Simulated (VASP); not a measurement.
Write the native input for VASP 6.6.1 that does the following.

```
Task                   : single point
Functional             : PBE
Potentials or basis    : VASP PAW PBE potentials, release 64 (Zn, Cd, Se)
Cutoff                 : 550 eV
k mesh                 : 6 × 6 × 6
Occupations            : gaussian, width 0.1 eV
Spin                   : no spin polarisation
Dipole correction      : no
Second try             : timeout
Further INCAR settings : ALGO = Normal; EDIFF = 1e-06; NBANDS = 56
```

The structure of Zn3Cd2Se5 lies in POSCAR:

```
Zn3Cd2Se5
1.0
   -2.0820979573      2.0820979573     14.9197834641
    2.0820979573     -2.0820979573     14.9197834641
    2.0820979573      2.0820979573    -14.9197834641
Zn Cd Se
3 2 5
Direct
    0.4069474160      0.4069474160      0.0000000000
    0.0000000000      0.0000000000      0.0000000000
    0.5930525840      0.5930525840      0.0000000000
    0.8052091317      0.8052091317      0.0000000000
    0.1947908683      0.1947908683      0.0000000000
    0.3607682667      0.8607682667      0.5000000000
    0.9535215223      0.4535215223      0.5000000000
    0.5464784777      0.0464784777      0.5000000000
    0.1392317333      0.6392317333      0.5000000000
    0.7500000000      0.2500000000      0.5000000000
```

These files were run (other wordings do the same):

INCAR

```
SYSTEM = Zn3Cd2Se5
  PREC = Accurate
  ENCUT = 550
  EDIFF = 1E-6
  ISMEAR = 0
  SIGMA = 0.1
  LREAL = .False.
  LASPH = .True.
  NELM = 120
  ALGO = Normal
  ISIF = 2
  LWAVE = .False.
  LCHARG = .True.
  GGA = PE
  LVHAR = .True.
  NBANDS = 56
  GGA_COMPAT = .False.
  KPAR = 8
```

KPOINTS

```
regular mesh
0
Gamma
  6 6 6
  0 0 0
```

Potentials or basis: VASP PAW PBE potentials, release 64 (Zn, Cd, Se).

Run with:

```console
$ cat potpaw_PBE.64/Zn/POTCAR potpaw_PBE.64/Cd/POTCAR potpaw_PBE.64/Se/POTCAR > POTCAR
$ mpirun -np 8 vasp_std > vasp.out
```

Results of the run:

```yaml
Pressure: 0.3 GPa
Largest_force: 0.016 eV/Å
Band_gap_on_the_k_mesh: 0.77 eV
```

Caveat: semilocal functionals underestimate gaps, and a narrow one can read as zero.

Wall time 18 min on 8 MPI ranks on Intel(R) Xeon(R) Platinum 8375C CPU @ 2.90GHz (Ice Lake), with other jobs on the host, peak memory 2.9 GiB a rank.
